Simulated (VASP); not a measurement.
# BiAs (F-43m) in VASP: single point with r2SCAN

Aim: the single point of BiAs with r2SCAN.

All numbers are computed with VASP 6.6.1; they aren't measurements. Logs are shortened: lines on timing, memory, paths and dates and some standing lists are left out, and cuts for length are marked.

### Step 1. The cell of the first run

Symmetry: F-43m, No. 216, cubic system. The conventional cell has a = 6.285 Å, b = 6.285 Å, c = 6.285 Å, α = 90.00°, β = 90.00°, γ = 90.00°. As (site symmetry -43m) has 4 Bi at 2.72 Å within 3.6 Å. Bi (site symmetry -43m) has 4 As at 2.72 Å within 3.6 Å.

### Step 2. Single point, r2SCAN

POSCAR

```
BiAs
1.0
    0.0000000000      3.1427140000      3.1427140000
    3.1427140000      0.0000000000      3.1427140000
    3.1427140000      3.1427140000      0.0000000000
As Bi
1 1
Direct
    0.2500000000      0.2500000000      0.2500000000
    0.0000000000      0.0000000000      0.0000000000
```

INCAR.step1

```
SYSTEM = BiAs
  PREC = Accurate
  ENCUT = 550
  ISMEAR = 0
  SIGMA = 0.0271
  LREAL = .FALSE.
  LASPH = .TRUE.
  NELM = 120
  NBANDS = 17
  GGA = PE
  ALGO = Normal
  EDIFF = 1E-5
  LWAVE = .TRUE.
  LCHARG = .FALSE.
  GGA_COMPAT = .FALSE.
```

INCAR.step2

```
SYSTEM = BiAs
  PREC = Accurate
  ENCUT = 550
  EDIFF = 1E-6
  ISMEAR = 0
  SIGMA = 0.0271
  LREAL = .FALSE.
  LASPH = .TRUE.
  NELM = 120
  ALGO = Normal
  ISIF = 2
  LWAVE = .FALSE.
  LCHARG = .FALSE.
  METAGGA = R2SCAN
  LMIXTAU = .TRUE.
  NBANDS = 17
  ISTART = 1
  GGA_COMPAT = .FALSE.
```

KPOINTS

```
Automatic mesh
0
G
  9 9 9
  0 0 0
```

Potentials or basis: VASP PAW PBE potentials, release 64 (As, Bi_d).

Launch:

```
$ cat potpaw_PBE.64/As/POTCAR potpaw_PBE.64/Bi_d/POTCAR > POTCAR
$ cp INCAR.step1 INCAR
$ mpirun -np 1 vasp_std > vasp.out
$ cp INCAR.step2 INCAR
$ mpirun -np 1 vasp_std > vasp.out
```

OUTCAR:

```text
SYSTEM = BiAs
   PREC = Accurate
   ENCUT = 550
   EDIFF = 1E-6
   ISMEAR = 0
   LREAL = .FALSE.
   LASPH = .TRUE.
   NELM = 120
   ISIF = 2
   METAGGA = R2SCAN
   ISTART = 1

 ion  position               nearest neighbor table
   1  0.250  0.250  0.250-   2 2.72   2 2.72   2 2.72   2 2.72
   2  0.000  0.000  0.000-   1 2.72   1 2.72   1 2.72   1 2.72

  LATTYP: Found a face centered cubic cell.
 ALAT       =     6.2854280000

  Lattice vectors:

 A1 = (   0.0000000000,   3.1427140000,   3.1427140000)
 A2 = (   3.1427140000,   0.0000000000,   3.1427140000)
 A3 = (   3.1427140000,   3.1427140000,   0.0000000000)

Analysis of symmetry for initial positions (statically):
=====================================================================
 Subroutine PRICEL returns:
 Original cell was already a primitive cell.

 Routine SETGRP: Setting up the symmetry group for a
 face centered cubic supercell.

 Subroutine GETGRP returns: Found 24 space group operations
 (whereof 24 operations were pure point group operations)
 out of a pool of 48 trial point group operations.

The static configuration has the point symmetry T_d .

Analysis of symmetry for dynamics (positions and initial velocities):
=====================================================================
 Subroutine PRICEL returns:
 Original cell was already a primitive cell.

 Routine SETGRP: Setting up the symmetry group for a
 face centered cubic supercell.

 Subroutine GETGRP returns: Found 24 space group operations
 (whereof 24 operations were pure point group operations)
 out of a pool of 48 trial point group operations.

The dynamic configuration has the point symmetry T_d .

 Subroutine INISYM returns: Found 24 space group operations
 (whereof 24 operations are pure point group operations),
 and found     1 'primitive' translations

----------------------------------------------------------------------------------------

                                     Primitive cell

  volume of cell :      62.0790

  direct lattice vectors                    reciprocal lattice vectors
     0.000000000  3.142714000  3.142714000    -0.159098155  0.159098155  0.159098155
     3.142714000  0.000000000  3.142714000     0.159098155 -0.159098155  0.159098155
     3.142714000  3.142714000  0.000000000     0.159098155  0.159098155 -0.159098155

  length of vectors
     4.444468761  4.444468761  4.444468761     0.275566088  0.275566088  0.275566088

  position of ions in fractional coordinates (direct lattice)
     0.250000000  0.250000000  0.250000000
     0.000000000  0.000000000  0.000000000

  ion indices of the primitive-cell ions
   primitive index   ion index
                 1           1
                 2           2

----------------------------------------------------------------------------------------

 KPOINTS: Automatic mesh

Automatic generation of k-mesh.
 Grid dimensions read from file:
 generate k-points for:    9    9    9

 Generating k-lattice:

  Cartesian coordinates                     Fractional coordinates (reciprocal lattice)
    -0.017677573  0.017677573  0.017677573     0.111111111  0.000000000  0.000000000
     0.017677573 -0.017677573  0.017677573     0.000000000  0.111111111  0.000000000
     0.017677573  0.017677573 -0.017677573     0.000000000  0.000000000  0.111111111

  Length of vectors
     0.030618454  0.030618454  0.030618454

  Shift w.r.t. Gamma in fractional coordinates (k-lattice)
     0.000000000  0.000000000  0.000000000

 Subroutine IBZKPT returns following result:
 ===========================================

 Found     35 irreducible k-points:

 Following reciprocal coordinates:
            Coordinates               Weight
  0.000000  0.000000  0.000000      1.000000
  0.111111  0.000000  0.000000      8.000000
  0.222222  0.000000  0.000000      8.000000
  0.333333  0.000000  0.000000      8.000000
  0.444444  0.000000  0.000000      8.000000
  0.111111  0.111111  0.000000      6.000000
[... 16 lines left out ...]
 -0.333333  0.333333  0.000000     12.000000
  0.444444  0.444444  0.000000      6.000000
 [... further k-points ...]
   k-points           NKPTS =     35   k-points in BZ     NKDIM =     35   number of bands    NBANDS=     17
   number of dos      NEDOS =    301   number of ions     NIONS =      2
   total plane-waves  NPLWV =  46656
   dimension x,y,z NGX =    36 NGY =   36 NGZ =   36
   dimension x,y,z NGXF=    72 NGYF=   72 NGZF=   72
   ions per type =               1   1
   NGX,Y,Z   is equivalent  to a cutoff of  13.47, 13.47, 13.47 a.u.
   NGXF,Y,Z  is equivalent  to a cutoff of  26.93, 26.93, 26.93 a.u.
 SYSTEM =  BiAs
   PREC   = accura    normal or accurate (medium, high low for compatibility)
   ISTART =      1    job   : 0-new  1-cont  2-samecut
   ICHARG =      0    charge: 1-file 2-atom 10-const
   ISPIN  =      1    spin polarized calculation?
   LNONCOLLINEAR =      F non collinear calculations
   LSORBIT =      F    spin-orbit coupling
   LASPH  =      T    aspherical Exc in radial PAW
   ENCUT  =  550.0 eV  40.42 Ry    6.36 a.u.   8.50  8.50  8.50*2*pi/ulx,y,z
   NELM   =    120;   NELMIN=  2; NELMDL=  0     # of ELM steps
   EDIFF  = 0.1E-05   stopping-criterion for ELM
   LREAL  =      F    real-space projection
   EDIFFG = 0.1E-04   stopping-criterion for IOM
   NSW    =      0    number of steps for IOM
   IBRION =     -1    ionic relax: 0-MD 1-quasi-New 2-CG
   NFREE  =      0    steps in history (QN), initial steepest desc. (CG)
   ISIF   =      2    stress and relaxation
   ISYM   =      2    0-nonsym 1-usesym 2-fastsym
   POTIM  = 0.5000    time-step for ionic-motion
   TEBEG  =    0.0;   TEEND  =   0.0 temperature during run
   PSTRESS=    0.0 pullay stress
   NELECT =      20.0000    total number of electrons
   NUPDOWN=      -1.0000    fix difference up-down
   EMIN   =  10.00;   EMAX   =-10.00  energy-range for DOS
   EFERMI =   0.00;   METHOD = LEGACY
   ISMEAR =     0;   SIGMA  =   0.03  broadening in eV -4-tet -1-fermi 0-gaus
   EFERMI_NEDOS =   21; number of points for ismear=-14 and -15
   IALGO  =     38    algorithm
   IMIX   =      4    mixing-type and parameters
     AMIX     =   0.40;   BMIX     =  1.00
     AMIX_MAG =   1.60;   BMIX_MAG =  1.00
  volume/ion in A,a.u.               =      31.04       209.46
  Fermi-wavevector in a.u.,A,eV,Ry     =   1.122285  2.120812 17.136871  1.259524
  Thomas-Fermi vector in A             =   2.258944
   LORBIT       =      0    0 simple, 1 ext, 2 COOP (PROOUT), +10 PAW based schemes
   METAGGA = R2SCAN    functional components
   LHFCALC =     F    Hartree Fock is set to
   AEXX    =    0.0000 exact exchange contribution
   IVDW    =     0    specifies the selected vdW correction
   LEPSILON=     F    determine dielectric tensor
   LRPA    =     F    only Hartree local field effects (RPA)
 non-spin polarized calculation
 Gauss-broadening in eV      SIGMA  =   0.03
  energy-cutoff  :      550.00
  volume of cell :       62.08
 maximum number of plane-waves:      1853
 NGX is ok and might be reduce to    36

 number of electron      19.9999998 magnetization

 Free energy of the ion-electron system (eV)
  ---------------------------------------------------
  ext. energy  EPLUGINS =         0.00000000
  ---------------------------------------------------
  free energy    TOTEN  =       -72.33998286 eV

  energy without entropy =      -72.33951420  energy(sigma->0) =      -72.33974853

 E-fermi :   5.1563     XC(G=0):  -9.6340

 val. band max:        5.1394424209   @ k =  -0.3333   0.4444   0.1111
 cond. band min:       5.2360732114   @ k =   0.4444   0.3333   0.0000
 fundamental gap:      0.0966307905
 Fermi energy:         5.1562583598

 k-point     1 :       0.0000    0.0000    0.0000
  band No.  band energies     occupation
      1     -18.7520      2.00000
      2     -18.7520      2.00000
      3     -18.7520      2.00000
      4     -18.6972      2.00000
      5     -18.6972      2.00000
      6      -9.6024      2.00000
[... 9 lines left out ...]
     16      13.3495      0.00000
     17      14.1471      0.00000

 k-point     2 :       0.1111    0.0000    0.0000
  band No.  band energies     occupation
      1     -18.7529      2.00000
      2     -18.7506      2.00000
      3     -18.7506      2.00000
      4     -18.6971      2.00000
      5     -18.6971      2.00000
      6      -9.4834      2.00000
[... 9 lines left out ...]
     16      12.6596      0.00000
     17      13.6497      0.00000

 k-point     3 :       0.2222    0.0000    0.0000
  band No.  band energies     occupation
      1     -18.7550      2.00000
      2     -18.7471      2.00000
      3     -18.7471      2.00000
      4     -18.6968      2.00000
      5     -18.6968      2.00000
      6      -9.1405      2.00000
[... 9 lines left out ...]
     16      12.2664      0.00000
     17      13.5472      0.00000

 k-point     4 :       0.3333    0.0000    0.0000
  band No.  band energies     occupation
      1     -18.7576      2.00000
      2     -18.7436      2.00000
      3     -18.7436      2.00000
      4     -18.6959      2.00000
      5     -18.6959      2.00000
      6      -8.6350      2.00000
[... 9 lines left out ...]
     16      12.6206      0.00000
     17      14.6203      0.00000
[... 343 lines left out ...]
      1     -18.7689      2.00000
      2     -18.7328      2.00000
      3     -18.7308      2.00000
      4     -18.7019      2.00000
      5     -18.6918      2.00000
      6      -7.1937      2.00000
[... 9 lines left out ...]
     16      14.4899      0.00000
     17      16.2954      0.00000

 k-point    23 :      -0.3333    0.3333    0.0000
  band No.  band energies     occupation
      1     -18.7645      2.00000
      2     -18.7360      2.00000
      3     -18.7333      2.00000
      4     -18.6992      2.00000
      5     -18.6940      2.00000
      6      -7.3607      2.00000
[... 9 lines left out ...]
     16      15.1461      0.00000
     17      16.2855      0.00000

 k-point    24 :       0.4444    0.4444    0.0000
  band No.  band energies     occupation
      1     -18.7752      2.00000
      2     -18.7282      2.00000
      3     -18.7282      2.00000
      4     -18.7048      2.00000
      5     -18.6895      2.00000
      6      -7.1784      2.00000
[... 9 lines left out ...]
     16      15.0796      0.00000
     17      15.8455      0.00000

 [... further k-points ...]

------------------------ aborting loop because EDIFF is reached ----------------------------------------

  FORCE on cell =-STRESS in cart. coord.  units (eV):
  Direction    XX          YY          ZZ          XY          YZ          ZX
  --------------------------------------------------------------------------------------
  -------------------------------------------------------------------------------------
  Total        4.0712705      4.0712705      4.0712705      0.0000000      0.0000000      0.0000000
  in kB      105.0741684    105.0741684    105.0741684      0.0000000      0.0000000      0.0000000
  external PRESSURE =     105.0741684 kB  Pullay stress =       0.0000000 kB

 VOLUME and BASIS-vectors are now :
 -----------------------------------------------------------------------------
  energy-cutoff  :      550.00
  volume of cell :       62.08
      direct lattice vectors                 reciprocal lattice vectors
     0.000000000  3.142714000  3.142714000    -0.159098155  0.159098155  0.159098155
     3.142714000  0.000000000  3.142714000     0.159098155 -0.159098155  0.159098155
     3.142714000  3.142714000  0.000000000     0.159098155  0.159098155 -0.159098155

 POSITION                                       TOTAL-FORCE (eV/Angst)
 -----------------------------------------------------------------------------------
      1.57136      1.57136      1.57136         0.000000      0.000000      0.000000
      0.00000      0.00000      0.00000        -0.000000     -0.000000     -0.000000
 -----------------------------------------------------------------------------------
    total drift:                               -0.000000     -0.000000      0.000000

  FREE ENERGIE OF THE ION-ELECTRON SYSTEM (eV)
  ---------------------------------------------------
  free  energy   TOTEN  =       -72.3399828613 eV

  energy  without entropy=      -72.3395141984  energy(sigma->0) =      -72.33974853
```

Wall time 3.1 min (1 thread of Intel Xeon 8481C, shared host); peak memory 0.24 GiB.

Results:

* Free energy: -72.3400 eV
* Pressure: 10.5 GPa
* Band gap on the k mesh: zero (bands 10 and 11 overlap by 1.06 eV)

Levels at points of the mesh, in eV from the Fermi level:
| k point | band 8 | band 9 | band 10 | band 11 | band 12 | band 13 |
| --- | --- | --- | --- | --- | --- | --- |
| (0.00, 0.00, 0.00) | -2.02 | -2.02 | -2.02 | 0.92 | 0.92 | 0.92 |

Caveat: the cell stands under pressure; the PAW data sets were made with another functional, which shifts forces and pressure a little; spin-orbit coupling is left out, which moves the levels of the heavy elements.

The gap in the log of VASP goes by the Fermi energy; the results here count the filled bands.